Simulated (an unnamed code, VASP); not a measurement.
## Two plane-wave programs on ZrB

```
CELL_PARAMETERS angstrom
-0.03488 2.32500 2.32500
2.29013 0.00000 2.29013
2.32500 2.32500 -0.03488
ATOMIC_POSITIONS crystal
Zr 0.00000 0.00000 0.00000
B 0.50000 0.50000 0.50000
```

Change from the starting cell: strain -0.0300 x Voigt [0, 0, 0, 0, 1, 0], atoms carried along.

Alike in both runs: task single point; functional r2SCAN; k mesh 18 × 18 × 18; occupations gaussian, width 0.15 eV; no spin polarisation.

```csv
,VASP,unnamed code
version,VASP 6.6.1,unnamed code
potentials or method,"VASP PAW PBE potentials, release 64 (Zr_sv, B)","scalar-relativistic, plane waves, PAW"
plane-wave cutoff (eV),520,500
valence electrons in the cell,15,15
```

```tsv
	VASP	unnamed code	unnamed code less VASP
gap on the k mesh at the Fermi level (eV)	none	none	-
pressure (GPa)	36.8	36.7	-0.14
traceless stress, the component that is largest in VASP (GPa)	1.89	1.90	+0.002
```

VASP's potentials were made for PBE, not for r2SCAN. A gap of «none» marks a metal or a gap that the smearing closes. Both programs put the cell under a high pressure, so it lies far from rest at this level.
